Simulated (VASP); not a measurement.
Set up this calculation in VASP 6.6.1, as the native input.

```yaml
Task: single point
Functional: PBE
Potentials_or_basis: VASP PAW PBE potentials, release 64 (Ga_d, P)
Cutoff: 500 eV
k_mesh: 8 × 8 × 8
Occupations: gaussian, width 0.05 eV
Spin: no spin polarisation
Dipole_correction: no
Further_INCAR_settings: ALGO = Normal; EDIFF = 1e-06; NBANDS = 16
```

The structure of GaP lies in POSCAR:

```
GaP
1.0
    0.0000000000      2.7731808371      2.7731808371
    2.7525368110      0.0206440261      2.7525368110
    2.7525368110      2.7525368110      0.0206440261
Ga P
1 1
Direct
    0.0000000000      0.0000000000      0.0000000000
    0.7500000000      0.7500000000      0.7500000000
```

This cell differs from its parent crystal: strain +0.0150 x Voigt [0, 0, 0, 1, 0, 0].

These files were run (other wordings do the same):

INCAR

```
SYSTEM = GaP
  PREC = Accurate
  ENCUT = 500
  EDIFF = 1E-6
  ISMEAR = 0
  SIGMA = 0.05
  LREAL = .False.
  LASPH = .True.
  NELM = 120
  ALGO = Normal
  ISIF = 2
  LWAVE = .False.
  LCHARG = .True.
  GGA = PE
  LELF = .True.
  LVHAR = .True.
  NBANDS = 16
  GGA_COMPAT = .False.
```

KPOINTS

```
regular mesh
0
Gamma
  8 8 8
  0 0 0
```

Potentials or basis: VASP PAW PBE potentials, release 64 (Ga_d, P).

Run with:

```sh
$ cat potpaw_PBE.64/Ga_d/POTCAR potpaw_PBE.64/P/POTCAR > POTCAR
$ mpirun -np 1 vasp_std > vasp.out
```

Results of the run:

The pressure is 0.0 GPa and the largest force is 0.099 eV/Å. The band gap on the k mesh is 1.50 eV, indirect (least direct gap 1.55 eV).

Caveat: the cell differs from its parent crystal (strain +0.0150 x Voigt [0, 0, 0, 1, 0, 0]).

Wall time 82 s on 1 thread of Intel Xeon 8259CL, with other jobs on the host, peak memory 0.2 GiB.
